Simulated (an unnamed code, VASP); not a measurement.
**One calculation of Mo, two programs**

The input POSCAR:

```
Mo
1.0
    3.2368591754      0.0000000000      0.0000000000
    0.0000000000      3.2368591754      0.0000000000
    0.0000000000      0.0000000000     25.6664128780
Mo
4
Direct
    0.0000000000      0.0000000000      0.5790289094
    0.5000000000      0.5000000000      0.6331241991
    1.0000000000      0.0000000000      0.6985876866
    0.5000000000      0.5000000000      0.7486693648
```

The input INCAR.step1:

```
SYSTEM = Mo
PREC = Accurate
ENCUT = 440
ISMEAR = 1
SIGMA = 0.1
LREAL = .FALSE.
LASPH = .TRUE.
NELM = 120
LDIPOL = .TRUE.
IDIPOL = 3
DIPOL = 0.5 0.5 0.665
NBANDS = 36
GGA = PE
ALGO = Normal
EDIFF = 1E-5
LWAVE = .TRUE.
LCHARG = .FALSE.
GGA_COMPAT = .FALSE.
NELMDL = -8
```

File INCAR.step2:

```
SYSTEM = Mo
PREC = Accurate
ENCUT = 440
EDIFF = 1E-6
ISMEAR = 1
SIGMA = 0.1
LREAL = .FALSE.
LASPH = .TRUE.
NELM = 120
ALGO = Normal
ISIF = 2
LWAVE = .FALSE.
LCHARG = .FALSE.
LDIPOL = .TRUE.
IDIPOL = 3
DIPOL = 0.5 0.5 0.665
METAGGA = R2SCAN
LMIXTAU = .TRUE.
LUSE_VDW = .TRUE.
IVDW_NL = 2
BPARAM = 11.95
CPARAM = 0.0093
NBANDS = 36
ISTART = 1
GGA_COMPAT = .FALSE.
```

Contents of KPOINTS:

```
Automatic mesh
0
G
  12 12 1
  0 0 0
```

Input for the unnamed code:

```yaml
crystal:
  lattice:
    - [3.2368591754, 0.0, 0.0]
    - [0.0, 3.2368591754, 0.0]
    - [0.0, 0.0, 25.666412878]
  atoms:
    - { symbol: Mo, position: [0.0, 0.0, 0.5790289094] }
    - { symbol: Mo, position: [0.5, 0.5, 0.6331241991] }
    - { symbol: Mo, position: [1.0, 0.0, 0.6985876866] }
    - { symbol: Mo, position: [0.5, 0.5, 0.7486693648] }
basis:
  ecutwfc: 500
kpoints:
  mp_grid: { grid: [12, 12, 1] }
hamiltonian:
  xc: r2scan
  dispersion: rvv10
  pseudopotentials: { kind: paw, paw: { folder: soft_1 } }
scf:
  occupations: { method: methfessel_paxton, width: 0.1 }
  n_extra_bands: 7
  max_iter: 160
output:
  forces: true
  eigenvalues: true
  write_density: true
  write_potential: true
  elf: true
  volumetric_format: npy
efield:
  axis: 3
  dipole_correction: true
```

Alike in both runs: task single point; functional r2SCAN; dispersion rVV10; k mesh 12 × 12 × 1; occupations methfessel-paxton of order 1, width 0.1 eV; no spin polarisation.

|  | VASP | unnamed code |
| --- | --- | --- |
| version | VASP 6.6.1 | unnamed code |
| potentials or method | VASP PAW PBE potentials, release 64 (Mo_sv) | scalar-relativistic, plane waves, PAW |
| plane-wave cutoff (eV) | 440 | 500 |
| valence electrons in the cell | 56 | 56 |

|  | VASP | unnamed code | unnamed code less VASP |
| --- | --- | --- | --- |
| gap on the k mesh at the Fermi level (eV) | none | none | - |
| rms of the force components (eV/Å) | 0.548 | 0.566 | +0.0180 |

VASP's potentials were made for PBE, not for r2SCAN. Atom by atom the forces differ by 0.032 eV/Å (rms over components). A gap of «none» marks a metal or a gap that the smearing closes. The unnamed code's warnings: xc potential rough in thin density.

Time and hardware:

|  | unnamed code | VASP |
| --- | --- | --- |
| wall time | 25 s | not given |
| run on | 4 threads | 1 core |
| processor | Intel Xeon Platinum 8259CL (Skylake/Cascade Lake) | virtual AMD Turin |
| launch command | `dft run input.yaml --threads 4 --pin off --max-ram 10240MiB --backend cpu --events-out ev --progress --plain --runs-dir out` | `mpirun -np 1 vasp_std > vasp.out` |

Each run was timed once on a host shared with other jobs, which can slow it. A run may also have computed things that aren't shown. The unnamed code was a development build.
